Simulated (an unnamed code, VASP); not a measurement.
# Zr3CdC: VASP beside the unnamed code

```xyz
5
Lattice="4.7197 0.0000 0.0000 0.0000 4.7197 0.0000 0.0000 0.0000 4.7197" Properties=species:S:1:pos:R:3 pbc="T T T"
Zr    0.0000    2.3598    2.3598
Zr    2.3598    0.0000    2.3598
Zr    2.3598    2.3598    0.0000
Cd    0.0000    0.0000    0.0000
C     2.3598    2.3598    2.3598
```

Alike in both runs: task single point; functional PBE; k mesh 8 × 8 × 8; occupations gaussian, width 0.1 eV; no spin polarisation.

```csv
,VASP,unnamed code
version,VASP 6.6.1,unnamed code
potentials or method,"VASP PAW PBE potentials, release 64 (Zr_sv, Cd, C)","scalar-relativistic, plane waves, PAW"
plane-wave cutoff (eV),520,420
valence electrons in the cell,52,60
```

```csv
,VASP,unnamed code,unnamed code less VASP
gap on the k mesh at the Fermi level (eV),none,none,-
pressure (GPa),-10.1,-10.2,-0.11
```

A gap of «none» marks a metal or a gap that the smearing closes. VASP's potentials hold 52 valence electrons a cell and the unnamed code's 60, so a difference there can come from the potentials and not from the codes.

How long it took:

|  | VASP | unnamed code |
| --- | --- | --- |
| wall time | not given | 2.5 s |
| run on | 1 core | 1 thread |
| processor | Intel Xeon 6975P-C (Granite Rapids) | AMD EPYC 9R45 (Zen 5) |
| launch command | `mpirun -np 1 vasp_std > vasp.out` | `dft run input.yaml --threads 1 --pin off --max-ram 2048MiB --backend cpu --events-out ev --progress --plain --runs-dir out` |

Each time is that of a single run on a host shared with other jobs, which can slow it. A run may also have computed things that aren't shown. The unnamed code was a development build.
